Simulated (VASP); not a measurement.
# B17N18 (a cell with a defect) in VASP: a series of runs, part 2 of 2

VASP 6.6.1. Earlier steps stand in the parts before.

## Step 3: Electric field gradients, PBE, collinear spin, ferromagnetic start

INCAR reads:

```
SYSTEM = B17N18
PREC = Accurate
ENCUT = 520
EDIFF = 1E-8
ISMEAR = -1
SIGMA = 0.01
LREAL = Auto
LASPH = .True.
NELM = 150
ALGO = Normal
ISIF = 2
LWAVE = .False.
LCHARG = .False.
ISPIN = 2
MAGMOM = 1 2 1 3 3 2 2 1 1 1 1 3 2 2 3 1 1 3 1 2 2 3 3 3 3 3 0.5 0.5 2 1 2 1 0.5 3 2
LORBIT = 11
GGA = PE
LEFG = .True.
NELECT = 142.0
NBANDS = 98
LUSENCCL = .False.
```

KPOINTS reads:

```
regular mesh
0
Gamma
  3 3 3
  0 0 0
```

POSCAR reads:

```
B17N18
1.0
    7.4947200000      0.0000000000      0.0000000000
   -3.7473600000      6.4906179144      0.0000000000
    0.0000000000      0.0000000000      6.6357000000
B N
17 18
Direct
    0.1111111111      0.5555555556      0.2500000000
    0.1111111111      0.8888888889      0.2500000000
    0.4444444444      0.2222222222      0.2500000000
    0.4444444444      0.5555555556      0.2500000000
    0.4444444444      0.8888888889      0.2500000000
    0.7777777778      0.2222222222      0.2500000000
    0.7777777778      0.5555555556      0.2500000000
    0.7777777778      0.8888888889      0.2500000000
    0.2222222222      0.1111111111      0.7500000000
    0.2222222222      0.4444444444      0.7500000000
    0.2222222222      0.7777777778      0.7500000000
    0.5555555556      0.1111111111      0.7500000000
    0.5555555556      0.4444444444      0.7500000000
    0.5555555556      0.7777777778      0.7500000000
    0.8888888889      0.1111111111      0.7500000000
    0.8888888889      0.4444444444      0.7500000000
    0.8888888889      0.7777777778      0.7500000000
    0.1111111111      0.2222222222      0.7500000000
    0.1111111111      0.5555555556      0.7500000000
    0.1111111111      0.8888888889      0.7500000000
    0.4444444444      0.2222222222      0.7500000000
    0.4444444444      0.5555555556      0.7500000000
    0.4444444444      0.8888888889      0.7500000000
    0.7777777778      0.2222222222      0.7500000000
    0.7777777778      0.5555555556      0.7500000000
    0.7777777778      0.8888888889      0.7500000000
    0.2222222222      0.1111111111      0.2500000000
    0.2222222222      0.4444444444      0.2500000000
    0.2222222222      0.7777777778      0.2500000000
    0.5555555556      0.1111111111      0.2500000000
    0.5555555556      0.4444444444      0.2500000000
    0.5555555556      0.7777777778      0.2500000000
    0.8888888889      0.1111111111      0.2500000000
    0.8888888889      0.4444444444      0.2500000000
    0.8888888889      0.7777777778      0.2500000000
```

Potentials or basis: VASP PAW PBE potentials, release 64 (B, N).

Launch:

```sh
$ cat potpaw_PBE.64/B/POTCAR potpaw_PBE.64/N/POTCAR > POTCAR
$ mpirun -np 1 vasp_std > vasp.out
```

OUTCAR:

```text
SYSTEM = B17N18
   PREC = Accurate
   ENCUT = 520
   EDIFF = 1E-8
   ISMEAR = -1
   LREAL = Auto
   LASPH = .True.
   NELM = 150
   ISIF = 2
   ISPIN = 2
   LORBIT = 11
   GGA = PE
   NELECT = 142.0

 ion  position               nearest neighbor table
   1  0.111  0.556  0.250-  34 1.44  29 1.44  28 1.44
   2  0.111  0.889  0.250-  29 1.44  35 1.44  27 1.44
   3  0.444  0.222  0.250-  27 1.44  31 1.44  30 1.44
   4  0.444  0.556  0.250-  28 1.44  32 1.44  31 1.44
   5  0.444  0.889  0.250-  29 1.44  30 1.44  32 1.44
   6  0.778  0.222  0.250-  30 1.44  33 1.44  34 1.44
[... 18 lines left out ...]
  25  0.778  0.556  0.750-  13 1.44  17 1.44  16 1.44
  26  0.778  0.889  0.750-  14 1.44  17 1.44  15 1.44
  27  0.222  0.111  0.250-   3 1.44   2 1.44
  28  0.222  0.444  0.250-   4 1.44   1 1.44
  29  0.222  0.778  0.250-   5 1.44   2 1.44   1 1.44
  30  0.556  0.111  0.250-   6 1.44   5 1.44   3 1.44
  31  0.556  0.444  0.250-   7 1.44   3 1.44   4 1.44
  32  0.556  0.778  0.250-   8 1.44   4 1.44   5 1.44
  33  0.889  0.111  0.250-   6 1.44   8 1.44
  34  0.889  0.444  0.250-   1 1.44   6 1.44   7 1.44
  35  0.889  0.778  0.250-   2 1.44   8 1.44   7 1.44

  LATTYP: Found a hexagonal cell.
 ALAT       =     7.4947200000
 C/A-ratio  =     0.8853833099

  Lattice vectors:

 A1 = (   7.4947200000,   0.0000000000,   0.0000000000)
 A2 = (  -3.7473600000,   6.4906179144,   0.0000000000)
 A3 = (   0.0000000000,   0.0000000000,   6.6357000000)

Analysis of symmetry for initial positions (statically):
=====================================================================
 Subroutine PRICEL returns:
 Original cell was already a primitive cell.

 Routine SETGRP: Setting up the symmetry group for a
 hexagonal supercell.

 Subroutine GETGRP returns: Found 12 space group operations
 (whereof  2 operations were pure point group operations)
 out of a pool of 24 trial point group operations.

The static configuration has the point symmetry C_1h.
 The point group associated with its full space group is D_3h.

[... 2019 lines left out ...]

  FREE ENERGIE OF THE ION-ELECTRON SYSTEM (eV)
  ---------------------------------------------------
  free  energy   TOTEN  =      -296.7597099160 eV

  energy  without entropy=     -296.7596251445  energy(sigma->0) =     -296.75966753

 Electric field gradients (V/A^2)
---------------------------------------------------------------------
 ion       V_xx      V_yy      V_zz      V_xy      V_xz      V_yz
---------------------------------------------------------------------
   1     -18.456   -13.742    32.198    -0.455     0.000    -0.000
   2     -15.315   -16.883    32.198    -2.269    -0.000    -0.000
   3     -14.526   -17.672    32.198    -1.814     0.000     0.000
   4     -18.456   -13.742    32.198     0.455     0.000     0.000
   5     -16.584   -16.584    33.167    -0.000     0.000     0.000
   6     -14.526   -17.672    32.198     1.813     0.000    -0.000
[... 27 lines left out ...]
  34      -1.481     1.805    -0.324     2.848     0.000    -0.000
  35       3.451    -3.127    -0.324    -0.000     0.000     0.000
---------------------------------------------------------------------

 Electric field gradients after diagonalization (V/A^2)
 (convention: |V_zz| > |V_xx| > |V_yy|)
----------------------------------------------------------------------
 ion       V_xx      V_yy      V_zz     asymmetry (V_yy - V_xx)/ V_zz
----------------------------------------------------------------------
   1     -18.500   -13.698    32.198       0.149
   2     -18.500   -13.698    32.198       0.149
   3     -18.500   -13.698    32.198       0.149
   4     -18.500   -13.698    32.198       0.149
   5     -16.584   -16.584    33.167       0.000
   6     -18.500   -13.698    32.198       0.149
[... 27 lines left out ...]
  34      -3.125    -0.324     3.450       0.812
  35      -3.127    -0.324     3.451       0.812
----------------------------------------------------------------------

           NMR quadrupolar parameters

 Cq : quadrupolar parameter    Cq=e*Q*V_zz/h
 eta: asymmetry parameters     (V_yy - V_xx)/ V_zz
 Q  : nuclear electric quadrupole moment in mb (millibarn)
----------------------------------------------------------------------
 ion       Cq(MHz)       eta       Q (mb)
----------------------------------------------------------------------
   1       0.078       0.149       1.000
   2       0.078       0.149       1.000
   3       0.078       0.149       1.000
   4       0.078       0.149       1.000
   5       0.080       0.000       1.000
   6       0.078       0.149       1.000
[... 27 lines left out ...]
  34       0.008       0.812       1.000
  35       0.008       0.812       1.000
----------------------------------------------------------------------

 total charge

# of ion       s       p       d       tot
------------------------------------------
    1        0.751   1.442   0.000   2.192
    2        0.751   1.442   0.000   2.192
    3        0.751   1.442   0.000   2.192
    4        0.751   1.442   0.000   2.192
    5        0.750   1.450   0.000   2.199
    6        0.751   1.442   0.000   2.192
[... 27 lines left out ...]
   34        1.230   2.807   0.000   4.037
   35        1.230   2.807   0.000   4.037
--------------------------------------------------
tot         34.943  74.229   0.000 109.173

 magnetization (x)

# of ion       s       p       d       tot
------------------------------------------
    1        0.000   0.001   0.000   0.001
    2        0.000   0.001   0.000   0.001
    3        0.000   0.001   0.000   0.001
    4        0.000   0.001   0.000   0.001
    5       -0.000  -0.000   0.000  -0.000
    6        0.000   0.001   0.000   0.001
[... 27 lines left out ...]
   34        0.000   0.001   0.000   0.001
   35        0.000   0.001   0.000   0.001
--------------------------------------------------
tot          0.019   0.159   0.000   0.177
```

OSZICAR:

```text
N       E                     dE             d eps       ncg     rms          rms(c)
DAV:   1     0.779087222844E+03    0.77909E+03   -0.71516E+04  3920   0.131E+03
DAV:   2    -0.203253780159E+03   -0.98234E+03   -0.93677E+03  4888   0.319E+02
DAV:   3    -0.267519136227E+03   -0.64265E+02   -0.63524E+02  4752   0.833E+01
[... 17 lines left out ...]
DAV:  21    -0.296759709578E+03   -0.58046E-06   -0.46923E-06  4568   0.324E-03    0.255E-03
DAV:  22    -0.296759709832E+03   -0.25412E-06   -0.36775E-06  4792   0.224E-03    0.108E-03
DAV:  23    -0.296759709900E+03   -0.67181E-07   -0.10424E-06  4536   0.144E-03    0.732E-04
DAV:  24    -0.296759709912E+03   -0.12606E-07   -0.19084E-07  4208   0.619E-04    0.362E-04
DAV:  25    -0.296759709916E+03   -0.37880E-08   -0.44174E-08  2976   0.308E-04
   1 F= -.29675971E+03 E0= -.29675967E+03  d E =-.847715E-04  mag=     0.2222
```

It took 6.3 min on 1 × NVIDIA H100 80GB with 1 thread of AMD EPYC 7R13 (Zen 3), shared host; peak memory 1.6 GiB.

What came out:

```yaml
Free_energy: -296.7597 eV
Largest_force: 2.319 eV/Å
Net_moment: 0.22 μB per cell
Site_moments: B +0.00, -0.00 (each value once); N -0.00, +0.05, +0.01, +0.00 (each value once) μB
Largest_electric_field_gradient_by_atom: B +32.2, +33.2, +34.6, +35.3, +34.9, +34.8 (each value once); N -3.1, +0.9, -0.3, +0.1, +47.4, +11.2, +3.5 (each value once) V/Å²
Valence_electrons_inside_the_program's_atomic_spheres: B 2.19, 2.20, 2.21, 2.18 (each value once); N 4.04, 3.80, 4.03 (each value once)
```

Forces in eV/Å, atoms in the order of the input:
```
B    0.985 -1.918  0.000
B   -1.169  1.814  0.000
B   -2.152  0.104  0.000
B   -0.985 -1.918  0.000
B    0.000  0.002  0.000
B    2.152  0.104  0.000
B    0.000 -0.002  0.000
B    1.169  1.814  0.000
B   -0.294  0.167  0.000
B    0.000 -0.335  0.000
B   -0.095 -0.057  0.000
B    0.000  0.110  0.000
B   -0.099 -0.056  0.000
B    0.095 -0.057  0.000
B    0.294  0.167  0.000
B    0.099 -0.056  0.000
B    0.000  0.116  0.000
N    0.000  0.000  0.000
N   -0.086  0.105  0.000
N    0.048 -0.127  0.000
N    0.134  0.022  0.000
N    0.086  0.105  0.000
N    0.000  0.000  0.000
N   -0.134  0.022  0.000
N    0.000 -0.001  0.000
N   -0.048 -0.127  0.000
N    2.008 -1.159  0.000
N    0.000  2.319  0.000
N    0.689  0.397  0.000
N    0.000 -0.795  0.000
N    0.702  0.405  0.000
N   -0.689  0.397  0.000
N   -2.008 -1.159  0.000
N   -0.702  0.405  0.000
N    0.000 -0.810  0.000
```

Electric field gradients, principal values (V/Å²):
```
atom    least   middle  greatest (by size)
 1 B  -13.698  -18.500              32.198
 2 B  -13.698  -18.500              32.198
 3 B  -13.698  -18.500              32.198
 4 B  -13.698  -18.500              32.198
 5 B  -16.584  -16.584              33.167
 6 B  -13.698  -18.500              32.198
 7 B  -17.319  -17.319              34.638
 8 B  -13.698  -18.500              32.198
 9 B  -17.120  -18.147              35.267
10 B  -17.120  -18.147              35.267
11 B  -17.267  -17.611              34.878
12 B  -17.267  -17.611              34.878
13 B  -17.220  -17.544              34.764
14 B  -17.267  -17.611              34.878
15 B  -17.120  -18.147              35.267
16 B  -17.220  -17.544              34.764
17 B  -17.220  -17.544              34.764
18 N    1.527    1.530              -3.057
19 N   -0.409   -0.460               0.869
20 N   -0.408   -0.460               0.869
21 N   -0.409   -0.459               0.868
22 N   -0.410   -0.459               0.870
23 N    0.130    0.131              -0.261
24 N   -0.407   -0.458               0.865
25 N   -0.068   -0.072               0.141
26 N   -0.409   -0.459               0.868
27 N  -22.158  -25.249              47.407
28 N  -22.156  -25.249              47.405
29 N   -3.806   -7.375              11.181
30 N   -3.803   -7.376              11.180
31 N   -0.324   -3.127               3.450
32 N   -3.803   -7.375              11.178
33 N  -22.156  -25.250              47.407
34 N   -0.324   -3.125               3.450
35 N   -0.324   -3.127               3.451
```

Caveat: the cell carries a net charge on a neutralising background, which shifts energy and pressure; without QUAD_EFG the Cq values of the log hold for a quadrupole moment of 1 mb, not for the nuclei.
